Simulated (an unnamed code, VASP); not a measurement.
**Two plane-wave programs on RbBr**

```
Rb Br
1.0
     0.00000    2.54637    2.54637
     2.54637    0.00000    2.54637
     2.54637    2.54637    0.00000
Rb Br
1 1
Direct
  0.00000 0.00000 0.00000
  0.50000 0.50000 0.50000
```

Change from the starting cell: volume scaled by 0.4, PAW files.

Alike in both runs: task electric field gradients; functional r2SCAN; k mesh 7 × 7 × 7; occupations fermi-dirac, width 0.03 eV; no spin polarisation.

```csv
,VASP,unnamed code
version,VASP 6.6.1,unnamed code
potentials or method,"VASP PAW PBE potentials, release 64 (Rb_sv, Br)","PAW with the unnamed code's default frozen-core files, scalar-relativistic"
plane-wave cutoff (eV),520,500
valence electrons in the cell,16,16
```

|  | VASP | unnamed code | unnamed code less VASP |
| --- | --- | --- | --- |
| gap on the k mesh at the Fermi level (eV) | 1.31 | 1.31 | 0.000 |
| pressure (GPa) | 126.5 | 125.0 | -1.48 |

VASP's potentials were made for PBE, not for r2SCAN. Both programs put the cell under a high pressure, so it lies far from rest at this level.

Noted on VASP's run: the cell as given lies far from equilibrium.

How long it took:

- unnamed code: 3.2 s of wall time on 1 thread of an Intel Xeon Platinum 8488C (Sapphire Rapids), started by `dft run input.yaml --threads 1 --pin off --max-ram 2048MiB --backend cpu --events-out ev --progress --plain --runs-dir out`.

Each run was timed once on a host shared with other jobs, which can slow it. A time includes anything else that the run computed. The unnamed code was a development build.
